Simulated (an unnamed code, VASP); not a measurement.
# Al: VASP beside the unnamed code

The input INCAR:

```
PREC = Accurate
ENCUT = 520
EDIFF = 1E-7
ISMEAR = 0
SIGMA = 0.15
LREAL = False
LASPH = True
NELM = 60
ALGO = Fast
ISIF = 2
LWAVE = False
LCHARG = False
GGA = PS
IVDW = 12
NBANDS = 18
```

Contents of KPOINTS:

```
Automatic mesh
0
Gamma
  18 18 4
```

Contents of POSCAR:

```
Al
1.0
   -2.7899121276      0.0000000000      0.0000000000
   -1.3949560638     -2.4161347768      0.0000000000
   -0.2324926773     -0.4026891295     13.9412785744
Al
6
Direct
    0.6666666667      0.6527750000      0.0833500000
    0.6666666667      0.5972194444      0.4166833333
    0.6666666667      0.5416638889      0.7500166667
    0.3333333333      0.1805527778      0.9166833333
    0.3333333333      0.2916638889      0.2500166667
    0.3333333333      0.2361083333      0.5833500000
```

Input for the unnamed code:

```yaml
crystal:
  lattice:
    - [-2.7899121276, 0.0, 0.0]
    - [-1.3949560638, -2.4161347768, 0.0]
    - [-0.2324926773, -0.4026891295, 13.9412785744]
  atoms:
    - { symbol: Al, position: [0.6666666667, 0.652775, 0.08335] }
    - { symbol: Al, position: [0.6666666667, 0.5972194444, 0.4166833333] }
    - { symbol: Al, position: [0.6666666667, 0.5416638889, 0.7500166667] }
    - { symbol: Al, position: [0.3333333333, 0.1805527778, 0.9166833333] }
    - { symbol: Al, position: [0.3333333333, 0.2916638889, 0.2500166667] }
    - { symbol: Al, position: [0.3333333333, 0.2361083333, 0.58335] }
basis:
  ecutwfc: 420
kpoints:
  mp_grid: { grid: [18, 18, 4] }
hamiltonian:
  xc: pbesol
  pseudopotentials: { kind: paw, paw: { folder: soft_1 } }
  dispersion: d3bj
scf:
  occupations: { method: gaussian, width: 0.15 }
output:
  forces: true
  stress: true
  eigenvalues: true
```

Alike in both runs: task single point; functional PBEsol; dispersion D3(BJ); k mesh 18 × 18 × 4; occupations gaussian, width 0.15 eV; no spin polarisation.

|  | VASP | unnamed code |
| --- | --- | --- |
| version | VASP 6.6.1 | unnamed code |
| potentials or method | VASP PAW PBE potentials, release 64 (Al) | scalar-relativistic, plane waves, PAW |
| plane-wave cutoff (eV) | 520 | 420 |
| valence electrons in the cell | 18 | 18 |

```tsv
	VASP	unnamed code	unnamed code less VASP
gap on the k mesh at the Fermi level (eV)	none	none	-
pressure (GPa)	0.4	0.3	-0.10
traceless stress, the component that is largest in VASP (GPa)	0.57	0.57	-0.004
rms of the force components (eV/Å)	0.106	0.106	-0.0005
```

VASP's potentials were made for PBE, not for PBEsol, and the unnamed code warns of the same on its side. Atom by atom the forces differ by 0.001 eV/Å (rms over components). A gap of «none» marks a metal or a gap that the smearing closes.

Cost of the runs:

- unnamed code: 70 s of wall time on 2 threads of an Arm Neoverse N1, started by `dft run input.yaml --threads 2 --pin off --max-ram 4096MiB --backend cpu --events-out ev --progress --plain --runs-dir out`.

Each run was timed once on a shared host, so it is rough. A run may also have computed things that aren't shown. The unnamed code was a development build. These times show the scale of the cost.
